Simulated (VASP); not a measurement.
**Bi2S3: single point with PBE**

Crystal: Bi2S3.

```xyz
5
Lattice="3.9661 0.0000 0.2456 0.0000 6.8412 0.0000 -0.3451 0.0000 4.9303" Properties=species:S:1:pos:R:3 pbc="T T T"
Bi   -0.1725    1.9251    2.4652
Bi   -0.1725    4.9161    2.4652
S     1.7441    0.0000    4.0547
S     1.8769    0.0000    1.1213
S     0.0000    3.4206    0.0000
```

The cell was generated, and may not be a known phase.

- Program: VASP 6.6.1
- Task: single point
- Functional: PBE
- Potentials or basis: VASP PAW PBE potentials, release 64 (Bi_d, S)
- Cutoff: 500 eV
- k mesh: 3 × 2 × 3
- Occupations: gaussian, width 0.15 eV
- Spin: no spin polarisation
- Dipole correction: no
- Further INCAR settings: ALGO = Normal; EDIFF = 1e-06; NBANDS = 32

| Quantity | Value |
| --- | --- |
| Pressure | 0.0 GPa |
| Largest force | 0.136 eV/Å |
| Band gap on the k mesh | zero (bands 24 and 25 overlap by 0.76 eV) |

Forces on the atoms (eV/Å):
```
Bi   0.000 -0.007  0.000
Bi   0.000  0.007  0.000
S   -0.009  0.000  0.136
S    0.009  0.000 -0.136
S    0.000  0.000  0.000
```

Stress tensor (GPa, compression positive):
```
-0.14  0.00  0.02
 0.00  0.51  0.00
 0.02  0.00 -0.37
```

Levels at points of the mesh, in eV from the Fermi level:
```csv
k point,band 22,band 23,band 24,band 25,band 26,band 27
"(0.00, 0.00, 0.00)",-1.75,-1.30,-0.58,1.54,1.71,2.05
"(0.00, 0.50, 0.00)",-1.23,-0.69,-0.59,0.19,1.47,1.50
```

It took 39 s on 1 thread of Intel(R) Xeon(R) Processor (Emerald Rapids), on a shared host, peak memory 0.22 GiB.

Caveat: the k points lie up to 0.53 Å⁻¹ apart, too coarse for converged energies and pressures of a metal; spin-orbit coupling is left out, which moves the levels of the heavy elements.
